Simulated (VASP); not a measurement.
# SnO: single point with PBE+D3(BJ)

SnO:

```
CELL_PARAMETERS angstrom
3.47035 -0.13390 0.00000
-0.22888 5.93206 0.00000
0.00000 0.00000 3.91249
ATOMIC_POSITIONS crystal
Sn 0.00000 0.23451 0.52699
Sn 0.50000 0.76549 0.02699
O 0.00000 0.88361 0.72301
O 0.50000 0.11639 0.22301
```

- Program: VASP 6.6.1
- Task: single point
- Functional: PBE
- Dispersion: D3(BJ)
- Potentials or basis: VASP PAW PBE potentials, release 64 (Sn_d, O)
- Cutoff: 600 eV
- k mesh: 8 × 6 × 8
- Occupations: gaussian, width 0.05 eV
- Spin: no spin polarisation

```json
{"Pressure": "-5.3 GPa", "Largest force": "0.934 eV/Å", "Band gap on the k mesh": "1.40 eV (least direct gap 2.02 eV)", "Dispersion energy per atom": "-0.207 eV"}
```

Forces in eV/Å, atoms in the order of the input:
```
Sn   0.257 -0.882 -0.168
Sn  -0.257  0.882 -0.168
O   -0.161  0.109  0.168
O    0.161 -0.109  0.168
```

Stress tensor (GPa, compression positive):
```
-6.23  2.16  0.00
 2.16 -6.15  0.00
 0.00  0.00 -3.55
```

Levels at points of the mesh, in eV from the valence-band top:
```
           k point  band 18  band 19  band 20  band 21  band 22  band 23
(0.00, 0.00, 0.00)    -2.35    -1.76     0.00     2.98     3.38     5.93
(0.50, 0.00, 0.00)    -2.18    -1.46    -0.96     2.52     2.64     5.30
(0.00, 0.50, 0.00)    -2.38    -1.49    -1.26     3.34     4.40     4.69
(0.50, 0.50, 0.00)    -2.21    -1.34    -0.81     1.75     2.07     5.90
(0.00, 0.00, 0.50)    -2.87    -1.22    -1.22     2.24     2.24     5.18
(0.50, 0.00, 0.50)    -3.20    -1.17    -1.17     2.27     2.27     4.43
(0.00, 0.50, 0.50)    -2.63    -1.33    -1.33     1.80     1.80     5.58
(0.50, 0.50, 0.50)    -3.38    -0.58    -0.58     2.50     2.50     3.90
```

Wall time 5.9 min on 1 thread of Oxide Virtual Turin-like Processor (shared host), peak memory 0.38 GiB.

Caveat: the cell stands under tension; spin-orbit coupling is left out, which moves the levels of the heavy elements. A k mesh can miss the band edges.
